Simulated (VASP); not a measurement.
Input of a VASP 6.6.1 run:

INCAR

```
  PREC = Accurate
  ENCUT = 520
  EDIFF = 1E-6
  ISMEAR = 0
  SIGMA = 0.05
  LREAL = F
  LASPH = T
  NELM = 120
  ALGO = Normal
  ISIF = 2
  LWAVE = F
  LCHARG = T
  LDIPOL = T
  IDIPOL = 3
  DIPOL = 0.5 0.5 0.366
  GGA = PE
  IVDW = 12
  LELF = T
  LVHAR = T
  LVACPOTAV = T
  NBANDS = 16
  GGA_COMPAT = F
  NELMDL = -8
```

KPOINTS

```
Automatic mesh
0
Gamma
  9 9 1
```

POSCAR

```
MgO
1.0
    3.2945170974      0.0000000000      0.0000000000
   -1.6472585487      2.8531354995      0.0000000000
    0.0000000000      0.0000000000     17.5000000000
Mg O
2 2
Direct
    0.3333333333      0.6666666667      0.2571428571
    0.6666666667      1.3333333333      0.4742857143
    0.6666666667      0.3333333333      0.2571428571
    0.3333333333      1.6666666667      0.4742857143
```

Potentials or basis: VASP PAW PBE potentials, release 64 (Mg, O).

Command:

```sh
$ cat potpaw_PBE.64/Mg/POTCAR potpaw_PBE.64/O/POTCAR > POTCAR
$ mpirun -np 1 vasp_std > vasp.out
```

(1) Predict the dispersion energy per atom.

(2) Estimate the largest force.

Results:

(1) -0.112 eV.

(2) 0.200 eV/Å.

Caveat: the cell differs from its parent crystal (layers slid over each other).

Cost: the PBE+D3(BJ) single point behind this (4 atoms in its input) took 45 s of wall time on one MPI rank of Intel Xeon 8481C. The host was shared with other jobs, which can slow a run.
